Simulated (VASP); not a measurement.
# BN: single point with PBEsol

Crystal: BN.

```xyz
2
Lattice="0.0000 1.8026 1.8026 1.8026 0.0000 1.8026 1.8026 1.8026 0.0000" Properties=species:S:1:pos:R:3 pbc="T T T"
B     0.0000    0.0000    0.0000
N     2.7039    2.7039    2.7039
```

* Program: VASP 6.6.1
* Task: single point
* Functional: PBEsol
* Potentials or basis: VASP PAW PBE potentials, release 64 (B, N)
* Cutoff: 600 eV
* k mesh: 12 × 12 × 12
* Occupations: gaussian, width 0.02 eV
* Spin: no spin polarisation

```
Pressure               : 0.5 GPa
Band gap on the k mesh : 4.29 eV (least direct gap 8.80 eV)
```

Levels at points of the mesh, in eV from the valence-band top:
```csv
k point,band 1,band 2,band 3,band 4,band 5,band 6,band 7,band 8
"(0.00, 0.00, 0.00)",-20.35,0.00,0.00,0.00,8.80,8.80,8.80,10.40
"(0.50, 0.00, 0.00)",-16.04,-10.85,-1.96,-1.96,10.20,10.67,10.67,15.16
"(0.50, 0.50, 0.00)",-14.65,-9.02,-4.98,-4.98,4.29,9.14,18.00,18.00
```

Wall time 17 s on 1 thread of Intel Xeon 8259CL (shared host), peak memory 0.13 GiB.

Caveat: the PAW data sets were made with another functional, which shifts forces and pressure a little. A k mesh can miss the band edges.
